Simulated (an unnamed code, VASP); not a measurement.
# Two plane-wave programs on Li

Contents of INCAR:

```
SYSTEM = Li
  ALGO = Normal
  EDIFF = 1E-7
  ENCUT = 520
  GGA = PE
  ISIF = 2
  ISMEAR = 0
  ISPIN = 2
  ISYM = 0
  IVDW = 12
  LASPH = .True.
  LCHARG = .False.
  LORBIT = 11
  LREAL = .False.
  LWAVE = .False.
  MAGMOM = 1
  NBANDS = 12
  NELM = 150
  PREC = Accurate
  SIGMA = 0.005
```

File KPOINTS:

```
k-points
0
Gamma
  1 1 1
  0 0 0
```

File POSCAR:

```
Li
1.0
   15.0000000000      0.0000000000      0.0000000000
    0.0000000000     15.5000000000      0.0000000000
    0.0000000000      0.0000000000     16.0000000000
Li
1
Direct
    0.5000000000      0.5000000000      0.5000000000
```

Input for the unnamed code:

```yaml
crystal:
  lattice:
    - [15.0, 0.0, 0.0]
    - [0.0, 15.5, 0.0]
    - [0.0, 0.0, 16.0]
  atoms:
    - { symbol: Li, position: [0.5, 0.5, 0.5], spin: 1.0 }
  symmetry: { detect: false }
basis:
  ecutwfc: 420
kpoints:
  mp_grid: { grid: [1, 1, 1] }
hamiltonian:
  xc: pbe
  dispersion: d3bj
scf:
  occupations: { method: gaussian, width: 0.005 }
output:
  forces: true
  eigenvalues: true
  populations: true
magnetization:
  spin_polarized: true
```

Alike in both runs: task single point; functional PBE; dispersion D3(BJ); k mesh 1 × 1 × 1; occupations gaussian, width 0.005 eV; collinear spin.

```csv
,VASP,unnamed code
version,VASP 6.6.1,unnamed code
potentials or method,"VASP PAW PBE potentials, release 64 (Li_sv)","scalar-relativistic, plane waves, PAW"
plane-wave cutoff (eV),520,420
valence electrons in the cell,3,3
```

```csv
,VASP,unnamed code,unnamed code less VASP
gap on the k mesh at the Fermi level (eV),1.88,1.88,+0.007
net moment per atom (μB),1.00,1.00,0.000
size of the moment on the site where the two differ most (μB),0.06,1.00,+0.943
```

Site moments also hang on the region over which each program counts them.

Noted on VASP's run: the cutoff is under 1.25 times that of the potentials, so the pressure is a little rough.
